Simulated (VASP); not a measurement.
Write the native input for VASP 6.6.1 that does the following.

- Task: single point
- Functional: PBE
- Potentials or basis: VASP PAW PBE potentials, release 64 (Zn)
- Cutoff: 520 eV
- k mesh: 16 × 16 × 1
- Occupations: fermi-dirac, width 0.08 eV
- Spin: no spin polarisation
- Dipole correction: no
- Further INCAR settings: ALGO = Normal; EDIFF = 1e-06; NBANDS = 38

The structure of Zn lies in POSCAR:

```
Zn
1.0
    2.6356265398      0.0000000000      0.0000000000
   -1.3178132699      2.2825195384      0.0000000000
    0.0000000000      0.0000000000     26.1851000000
Zn
5
Direct
    0.0000000000      0.0000000000      0.3147095480
    0.3333333333      0.6666666667      0.4085964595
    0.0000000000      0.0000000000      0.4999999996
    0.3333333333      0.6666666667      0.5914035387
    0.0000000000      0.0000000000      0.6852904539
```

The input as run:

INCAR

```
SYSTEM = Zn
PREC = Accurate
ENCUT = 520
EDIFF = 1E-6
ISMEAR = -1
SIGMA = 0.08
LREAL = .FALSE.
LASPH = .TRUE.
NELM = 60
ALGO = Normal
ISIF = 2
LWAVE = .FALSE.
LCHARG = .FALSE.
GGA = PE
NBANDS = 38
```

KPOINTS

```
Automatic mesh
0
G
  16 16 1
  0 0 0
```

Potentials or basis: VASP PAW PBE potentials, release 64 (Zn).

The run is started by

```bash
$ cat potpaw_PBE.64/Zn/POTCAR > POTCAR
$ mpirun -np 1 vasp_std > vasp.out
```

Results of the run:

```yaml
Largest_force: 0.014 eV/Å
Band_gap_on_the_k_mesh: zero (band 30 reaches 0.42 eV, above the bottom of band 31 at -3.29 eV)
```

Run time: 3.3 min on 1 thread of Intel Xeon 6975P-C, on a shared host, peak memory 0.33 GiB.
